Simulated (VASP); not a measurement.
# TlCl (Pm-3m) in VASP: notebook

Runs on TlCl. Level: r2SCAN. Tasks: single point, relaxation of cell and atoms.

Program: VASP 6.6.1. These are calculated values, not measurements. Logs are shortened: lines on timing, memory, paths and dates and some standing lists are left out, and cuts for length are marked.

## 1. The cell of the first run

Symmetry: Pm-3m, No. 221, cubic system. The conventional cell has a = 3.838 Å, b = 3.838 Å, c = 3.838 Å, α = 90.00°, β = 90.00°, γ = 90.00°. Within 4.4 Å of Tl (site symmetry m-3m) lie 8 Cl at 3.32 Å and 6 Tl at 3.84 Å. Cl (site symmetry m-3m) has 8 Tl at 3.32 Å and 6 Cl at 3.84 Å within 4.4 Å.

## 2. Single point, r2SCAN

POSCAR

```
TlCl
1.0
    3.8383064379      0.0000000000      0.0000000000
    0.0000000000      3.8383064379      0.0000000000
    0.0000000000      0.0000000000      3.8383064379
Tl Cl
1 1
Direct
    0.0000000000      0.0000000000      0.0000000000
    0.5000000000      0.5000000000      0.5000000000
```

INCAR.step1

```
ALGO = Normal
EDIFF = 1E-5
ENCUT = 550
GGA = PE
GGA_COMPAT = False
ISMEAR = 0
LASPH = True
LCHARG = False
LREAL = False
LWAVE = True
NBANDS = 17
NELM = 120
PREC = Accurate
SIGMA = 0.02
```

INCAR.step2

```
ALGO = Normal
EDIFF = 1E-6
ENCUT = 550
GGA_COMPAT = False
ISIF = 2
ISMEAR = 0
ISTART = 1
LASPH = True
LCHARG = False
LMIXTAU = True
LREAL = False
LWAVE = False
METAGGA = R2SCAN
NBANDS = 17
NELM = 120
PREC = Accurate
SIGMA = 0.02
```

KPOINTS

```
k-points
0
Gamma
  6 6 6
```

Potentials or basis: VASP PAW PBE potentials, release 64 (Tl_d, Cl).

Run with:

```sh
> cat potpaw_PBE.64/Tl_d/POTCAR potpaw_PBE.64/Cl/POTCAR > POTCAR
> cp INCAR.step1 INCAR
> mpirun -np 1 vasp_std > vasp.out
> cp INCAR.step2 INCAR
> mpirun -np 1 vasp_std > vasp.out
```

OUTCAR:

```text
EDIFF = 1E-6
   ENCUT = 550
   ISIF = 2
   ISMEAR = 0
   ISTART = 1
   LASPH = True
   LREAL = False
   METAGGA = R2SCAN
   NELM = 120
   PREC = Accurate

 ion  position               nearest neighbor table
   1  0.000  0.000  0.000-   2 3.32   2 3.32   2 3.32   2 3.32   2 3.32   2 3.32   2 3.32   2 3.32

   2  0.500  0.500  0.500-   1 3.32   1 3.32   1 3.32   1 3.32   1 3.32   1 3.32   1 3.32   1 3.32

  LATTYP: Found a simple cubic cell.
 ALAT       =     3.8383064379

  Lattice vectors:

 A1 = (   3.8383064379,   0.0000000000,   0.0000000000)
 A2 = (   0.0000000000,   3.8383064379,   0.0000000000)
 A3 = (   0.0000000000,   0.0000000000,   3.8383064379)

Analysis of symmetry for initial positions (statically):
=====================================================================
 Subroutine PRICEL returns:
 Original cell was already a primitive cell.

 Routine SETGRP: Setting up the symmetry group for a
 simple cubic supercell.

 Subroutine GETGRP returns: Found 48 space group operations
 (whereof 48 operations were pure point group operations)
 out of a pool of 48 trial point group operations.

The static configuration has the point symmetry O_h .

Analysis of symmetry for dynamics (positions and initial velocities):
=====================================================================
 Subroutine PRICEL returns:
 Original cell was already a primitive cell.

 Routine SETGRP: Setting up the symmetry group for a
 simple cubic supercell.

 Subroutine GETGRP returns: Found 48 space group operations
 (whereof 48 operations were pure point group operations)
 out of a pool of 48 trial point group operations.

The dynamic configuration has the point symmetry O_h .

 Subroutine INISYM returns: Found 48 space group operations
 (whereof 48 operations are pure point group operations),
 and found     1 'primitive' translations

----------------------------------------------------------------------------------------

                                     Primitive cell

  volume of cell :      56.5482

  direct lattice vectors                    reciprocal lattice vectors
     3.838306438  0.000000000  0.000000000     0.260531569  0.000000000  0.000000000
     0.000000000  3.838306438  0.000000000     0.000000000  0.260531569  0.000000000
     0.000000000  0.000000000  3.838306438     0.000000000  0.000000000  0.260531569

  length of vectors
     3.838306438  3.838306438  3.838306438     0.260531569  0.260531569  0.260531569

  position of ions in fractional coordinates (direct lattice)
     0.000000000  0.000000000  0.000000000
     0.500000000  0.500000000  0.500000000

  ion indices of the primitive-cell ions
   primitive index   ion index
                 1           1
                 2           2

----------------------------------------------------------------------------------------

 KPOINTS: k-points

Automatic generation of k-mesh.
 Grid dimensions read from file:
 generate k-points for:    6    6    6

 Generating k-lattice:

  Cartesian coordinates                     Fractional coordinates (reciprocal lattice)
     0.043421928  0.000000000  0.000000000     0.166666667  0.000000000  0.000000000
     0.000000000  0.043421928  0.000000000     0.000000000  0.166666667  0.000000000
     0.000000000  0.000000000  0.043421928     0.000000000  0.000000000  0.166666667

  Length of vectors
     0.043421928  0.043421928  0.043421928

  Shift w.r.t. Gamma in fractional coordinates (k-lattice)
     0.000000000  0.000000000  0.000000000

 Subroutine IBZKPT returns following result:
 ===========================================

 Found     20 irreducible k-points:

 Following reciprocal coordinates:
            Coordinates               Weight
  0.000000  0.000000  0.000000      1.000000
  0.166667  0.000000  0.000000      6.000000
  0.333333  0.000000  0.000000      6.000000
  0.500000  0.000000  0.000000      3.000000
  0.166667  0.166667  0.000000     12.000000
  0.333333  0.166667  0.000000     24.000000
[... 12 lines left out ...]
  0.500000  0.500000  0.333333      6.000000
  0.500000  0.500000  0.500000      1.000000
   k-points           NKPTS =     20   k-points in BZ     NKDIM =     20   number of bands    NBANDS=     17
   number of dos      NEDOS =    301   number of ions     NIONS =      2
   total plane-waves  NPLWV =  27000
   dimension x,y,z NGX =    30 NGY =   30 NGZ =   30
   dimension x,y,z NGXF=    60 NGYF=   60 NGZF=   60
   ions per type =               1   1
   NGX,Y,Z   is equivalent  to a cutoff of  12.99, 12.99, 12.99 a.u.
   NGXF,Y,Z  is equivalent  to a cutoff of  25.99, 25.99, 25.99 a.u.
 SYSTEM =  unknown system
   PREC   = accura    normal or accurate (medium, high low for compatibility)
   ISTART =      1    job   : 0-new  1-cont  2-samecut
   ICHARG =      0    charge: 1-file 2-atom 10-const
   ISPIN  =      1    spin polarized calculation?
   LNONCOLLINEAR =      F non collinear calculations
   LSORBIT =      F    spin-orbit coupling
   LASPH  =      T    aspherical Exc in radial PAW
   ENCUT  =  550.0 eV  40.42 Ry    6.36 a.u.   7.34  7.34  7.34*2*pi/ulx,y,z
   NELM   =    120;   NELMIN=  2; NELMDL=  0     # of ELM steps
   EDIFF  = 0.1E-05   stopping-criterion for ELM
   LREAL  =      F    real-space projection
   EDIFFG = 0.1E-04   stopping-criterion for IOM
   NSW    =      0    number of steps for IOM
   IBRION =     -1    ionic relax: 0-MD 1-quasi-New 2-CG
   NFREE  =      0    steps in history (QN), initial steepest desc. (CG)
   ISIF   =      2    stress and relaxation
   ISYM   =      2    0-nonsym 1-usesym 2-fastsym
   POTIM  = 0.5000    time-step for ionic-motion
   TEBEG  =    0.0;   TEEND  =   0.0 temperature during run
   PSTRESS=    0.0 pullay stress
   NELECT =      20.0000    total number of electrons
   NUPDOWN=      -1.0000    fix difference up-down
   EMIN   =  10.00;   EMAX   =-10.00  energy-range for DOS
   EFERMI =   0.00;   METHOD = LEGACY
   ISMEAR =     0;   SIGMA  =   0.02  broadening in eV -4-tet -1-fermi 0-gaus
   EFERMI_NEDOS =   21; number of points for ismear=-14 and -15
   IALGO  =     38    algorithm
   IMIX   =      4    mixing-type and parameters
     AMIX     =   0.40;   BMIX     =  1.00
     AMIX_MAG =   1.60;   BMIX_MAG =  1.00
  volume/ion in A,a.u.               =      28.27       190.80
  Fermi-wavevector in a.u.,A,eV,Ry     =   1.157742  2.187815 18.236799  1.340367
  Thomas-Fermi vector in A             =   2.294351
   LORBIT       =      0    0 simple, 1 ext, 2 COOP (PROOUT), +10 PAW based schemes
   METAGGA = R2SCAN    functional components
   LHFCALC =     F    Hartree Fock is set to
   AEXX    =    0.0000 exact exchange contribution
   IVDW    =     0    specifies the selected vdW correction
   LEPSILON=     F    determine dielectric tensor
   LRPA    =     F    only Hartree local field effects (RPA)
 non-spin polarized calculation
 Gauss-broadening in eV      SIGMA  =   0.02
  energy-cutoff  :      550.00
  volume of cell :       56.55
 maximum number of plane-waves:      1675
 NGX is ok and might be reduce to    30
   NGX = 15   NGY = 15   NGZ = 15

 number of electron      20.0000005 magnetization

 Free energy of the ion-electron system (eV)
  ---------------------------------------------------
  ext. energy  EPLUGINS =         0.00000000
  ---------------------------------------------------
  free energy    TOTEN  =       -61.54948362 eV

  energy without entropy =      -61.54948362  energy(sigma->0) =      -61.54948362

 E-fermi :   2.5637     XC(G=0):  -9.6114

 val. band max:        2.3833531274   @ k =   0.5000   0.0000   0.0000
 cond. band min:       4.8981697607   @ k =   0.5000   0.0000   0.0000
 fundamental gap:      2.5148166334
 Fermi energy:         2.5637293840

 k-point     1 :       0.0000    0.0000    0.0000
  band No.  band energies     occupation
      1     -12.0074      2.00000
      2      -7.8881      2.00000
      3      -7.8881      2.00000
      4      -7.6395      2.00000
      5      -7.6395      2.00000
      6      -7.6395      2.00000
[... 9 lines left out ...]
     16      15.6475      0.00000
     17      17.3201      0.00000

 k-point     2 :       0.1667    0.0000    0.0000
  band No.  band energies     occupation
      1     -11.9486      2.00000
      2      -7.8847      2.00000
      3      -7.8441      2.00000
      4      -7.6597      2.00000
      5      -7.6597      2.00000
      6      -7.6377      2.00000
[... 9 lines left out ...]
     16      16.9682      0.00000
     17      17.1440      0.00000

 k-point     3 :       0.3333    0.0000    0.0000
  band No.  band energies     occupation
      1     -11.8255      2.00000
      2      -7.8778      2.00000
      3      -7.7594      2.00000
      4      -7.6994      2.00000
      5      -7.6994      2.00000
      6      -7.6341      2.00000
[... 9 lines left out ...]
     16      15.4190      0.00000
     17      17.2974      0.00000

 k-point     4 :       0.5000    0.0000    0.0000
  band No.  band energies     occupation
      1     -11.7609      2.00000
      2      -7.8743      2.00000
      3      -7.7193      2.00000
      4      -7.7190      2.00000
      5      -7.7190      2.00000
      6      -7.6322      2.00000
[... 9 lines left out ...]
     16      17.1036      0.00000
     17      17.2894      0.00000
[... 263 lines left out ...]
      1     -11.5527      2.00000
      2      -7.7922      2.00000
      3      -7.7622      2.00000
      4      -7.7246      2.00000
      5      -7.6551      2.00000
      6      -7.6053      2.00000
[... 9 lines left out ...]
     16      15.3558      0.00000
     17      19.7907      0.00000

 k-point    19 :       0.5000    0.5000    0.3333
  band No.  band energies     occupation
      1     -11.5085      2.00000
      2      -7.7881      2.00000
      3      -7.7881      2.00000
      4      -7.7758      2.00000
      5      -7.6294      2.00000
      6      -7.5764      2.00000
[... 9 lines left out ...]
     16      15.7100      0.00000
     17      20.0474      0.00000

 k-point    20 :       0.5000    0.5000    0.5000
  band No.  band energies     occupation
      1     -11.4579      2.00000
      2      -7.8175      2.00000
      3      -7.8175      2.00000
      4      -7.8175      2.00000
      5      -7.5754      2.00000
      6      -7.5754      2.00000
[... 9 lines left out ...]
     16      16.0990      0.00000
     17      20.1733      0.00000

------------------------ aborting loop because EDIFF is reached ----------------------------------------

  FORCE on cell =-STRESS in cart. coord.  units (eV):
  Direction    XX          YY          ZZ          XY          YZ          ZX
  --------------------------------------------------------------------------------------
  -------------------------------------------------------------------------------------
  Total       -0.0169817     -0.0169817     -0.0169817     -0.0000000     -0.0000000     -0.0000000
  in kB       -0.4811419     -0.4811419     -0.4811419     -0.0000000     -0.0000000     -0.0000000
  external PRESSURE =      -0.4811419 kB  Pullay stress =       0.0000000 kB

 VOLUME and BASIS-vectors are now :
 -----------------------------------------------------------------------------
  energy-cutoff  :      550.00
  volume of cell :       56.55
      direct lattice vectors                 reciprocal lattice vectors
     3.838306438  0.000000000  0.000000000     0.260531569  0.000000000  0.000000000
     0.000000000  3.838306438  0.000000000     0.000000000  0.260531569  0.000000000
     0.000000000  0.000000000  3.838306438     0.000000000  0.000000000  0.260531569

 POSITION                                       TOTAL-FORCE (eV/Angst)
 -----------------------------------------------------------------------------------
      0.00000      0.00000      0.00000         0.000000      0.000000      0.000000
      1.91915      1.91915      1.91915         0.000000      0.000000      0.000000
 -----------------------------------------------------------------------------------
    total drift:                                0.000000      0.000000     -0.000000

  FREE ENERGIE OF THE ION-ELECTRON SYSTEM (eV)
  ---------------------------------------------------
  free  energy   TOTEN  =       -61.5494836157 eV

  energy  without entropy=      -61.5494836157  energy(sigma->0) =      -61.54948362
```

Run time: 1.7 min. Hardware: 1 thread of Intel Xeon 8259CL, shared host; peak memory 0.18 GiB.

What came out:

```yaml
Free_energy: -61.5495 eV
Pressure: 0.0 GPa
Band_gap_on_the_k_mesh: 2.51 eV
```

Caveat: the PAW data sets were made with another functional, which shifts forces and pressure a little; spin-orbit coupling is left out, which moves the levels of the heavy elements.

## 3. Relaxation of cell and atoms, r2SCAN

This run uses another cell than the first one, of 28.83 Å³/atom.

POSCAR

```
TlCl
1.0
    3.8633015284      0.0000000000      0.0000000000
    0.0000000000      3.8633015284      0.0000000000
    0.0000000000      0.0000000000      3.8633015284
Tl Cl
1 1
Direct
    0.0000000000      0.0000000000      0.0000000000
    0.5000000000      0.5000000000      0.5000000000
```

INCAR.step1

```
ALGO = Normal
EDIFF = 1E-5
EDIFFG = -0.005
ENCUT = 550
GGA = PE
GGA_COMPAT = F
IBRION = 2
ISIF = 3
ISMEAR = 0
LASPH = T
LCHARG = F
LREAL = F
LWAVE = T
NELM = 120
NELMIN = 4
NSW = 100
PREC = Accurate
SIGMA = 0.02
```

INCAR.step2

```
ALGO = Normal
EDIFF = 1E-7
EDIFFG = -0.01
ENCUT = 550
GGA_COMPAT = F
IBRION = 2
ISIF = 3
ISMEAR = 0
ISTART = 1
LASPH = T
LCHARG = F
LMIXTAU = T
LREAL = F
LWAVE = F
METAGGA = R2SCAN
NELM = 120
NELMIN = 4
NSW = 80
PREC = Accurate
SIGMA = 0.02
```

KPOINTS is that of step 2.

Potentials or basis: VASP PAW PBE potentials, release 64 (Tl_d, Cl).

Run with:

```sh
> cat potpaw_PBE.64/Tl_d/POTCAR potpaw_PBE.64/Cl/POTCAR > POTCAR
> cp INCAR.step1 INCAR
> mpirun -np 1 vasp_std > vasp.out
> cp INCAR.step2 INCAR
> mpirun -np 1 vasp_std > vasp.out
```

Wall time 6 min (1 thread of Intel Xeon 8259CL, shared host); peak memory 0.19 GiB.

It converged, with:

| Property | Result |
| --- | --- |
| Free energy | -61.5499 eV |
| Relaxed volume | 28.22 Å³/atom |
| Relaxed cell | a = 3.836 Å, b = 3.836 Å, c = 3.836 Å, α = 90.00°, β = 90.00°, γ = 90.00° |
| Space group after relaxing (to 0.1 Å) | Pm-3m (No. 221) |
| Energy gained by relaxing | 1.1 meV/atom |
| Ionic steps | 4 |
| Pressure after relaxing | 0.0 GPa |
| Band gap on the k mesh | 2.51 eV |

Step by step:
```tsv
step	energy change (eV)	largest force (eV/Å)	pressure (GPa)	volume (Å³)
1	0.0000	0.0000	-0.57	57.66
2	-0.0020	0.0000	-0.19	56.81
3	-0.0022	0.0000	0.06	56.34
4	-0.0022	0.0000	0.01	56.45
```

Final structure:
```yaml
crystal:
  lattice:
    - [3.83605, 0.00000, 0.00000]
    - [0.00000, 3.83605, 0.00000]
    - [0.00000, 0.00000, 3.83605]
  atoms:
    - { symbol: Tl, position: [0.00000, 0.00000, 0.00000] }
    - { symbol: Cl, position: [0.50000, 0.50000, 0.50000] }
```

Levels at points of the mesh, in eV from the valence-band top:
| k point | band 6 | band 7 | band 8 | band 9 | band 10 | band 11 | band 12 | band 13 | band 14 |
| --- | --- | --- | --- | --- | --- | --- | --- | --- | --- |
| (0.00, 0.00, 0.00) | -10.03 | -4.50 | -1.60 | -1.60 | -1.60 | 8.34 | 8.34 | 8.34 | 8.37 |
| (0.50, 0.00, 0.00) | -10.02 | -5.49 | -1.17 | -1.17 | 0.00 | 2.51 | 7.05 | 7.05 | 9.35 |
| (0.50, 0.50, 0.00) | -9.97 | -3.32 | -3.05 | -3.05 | -1.13 | 5.30 | 5.30 | 8.97 | 9.07 |
| (0.50, 0.50, 0.50) | -9.96 | -2.12 | -2.11 | -2.11 | -2.11 | 2.92 | 2.92 | 2.92 | 13.73 |

Caveat: the PAW data sets were made with another functional, which shifts forces and pressure a little; spin-orbit coupling is left out, which moves the levels of the heavy elements. A k mesh can miss the band edges.
